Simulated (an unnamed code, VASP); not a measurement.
One calculation of Sb, two programs

The input INCAR:

```
PREC = Accurate
ENCUT = 400
EDIFF = 1E-8
ISMEAR = -1
SIGMA = 0.05
LREAL = F
LASPH = T
NELM = 120
ALGO = Normal
ISIF = 2
LWAVE = F
LCHARG = F
GGA = PS
LEFG = T
NBANDS = 8
GGA_COMPAT = F
```

Contents of KPOINTS:

```
Automatic mesh
0
Gamma
  19 19 19
```

File POSCAR:

```
Sb
1.0
   -1.5050000000      1.5050000000      2.4056000000
    1.5050000000     -1.5050000000      2.4056000000
    1.5050000000      1.5050000000     -2.4056000000
Sb
1
Direct
    0.0000000000      0.0000000000      0.0000000000
```

Input for the unnamed code:

```yaml
crystal:
  lattice:
    - [-1.505, 1.505, 2.4056]
    - [1.505, -1.505, 2.4056]
    - [1.505, 1.505, -2.4056]
  atoms:
    - { symbol: Sb, position: [0.0, 0.0, 0.0] }
kpoints:
  mp_grid: { grid: [19, 19, 19] }
scf:
  occupations: { method: fermi_dirac, width: 0.05 }
hamiltonian:
  xc: pbesol
  pseudopotentials: { kind: all_electron, datasets: crystal }
output:
  forces: true
  stress: true
  eigenvalues: true
  efg: { contact_densities: true }
```

Change from the starting cell: zz strain of -3 %, crystal datasets.

Alike in both runs: task electric field gradients; functional PBEsol; k mesh 19 × 19 × 19; occupations fermi-dirac, width 0.05 eV; no spin polarisation.

```csv
,VASP,unnamed code
version,VASP 6.6.1,unnamed code
potentials or method,"VASP PAW PBE potentials, release 64 (Sb), cutoff 400 eV","all-electron PAW with datasets made for the crystal, scalar-relativistic"
```

```tsv
	VASP	unnamed code	unnamed code less VASP
pressure (GPa)	19.3	19.1	-0.25
traceless stress, the component that is largest in VASP (GPa)	-0.18	-0.08	+0.102
size of Vzz on the site where it differs most (V/Å²)	26.1	26.8	+0.70
```

VASP's potentials were made for PBE, not for PBEsol. The unnamed code ran all-electron here, and VASP with PAW potentials.

Spin-orbit coupling is off throughout.

Time and hardware:

|  | unnamed code | VASP |
| --- | --- | --- |
| wall time | 11 s | not given |
| run on | 1 thread | 1 core |
| processor | Arm Neoverse V2 | Intel Xeon 8259CL |
| launch command | `dft run input.yaml --threads 1 --pin off --max-ram 3072MiB --backend cpu --events-out ev --progress --plain --runs-dir out` | `mpirun -np 1 vasp_std > vasp.out` |

Each run was timed once on a host shared with other jobs, which can slow it. A time includes anything else that the run computed. The unnamed code was a development build.
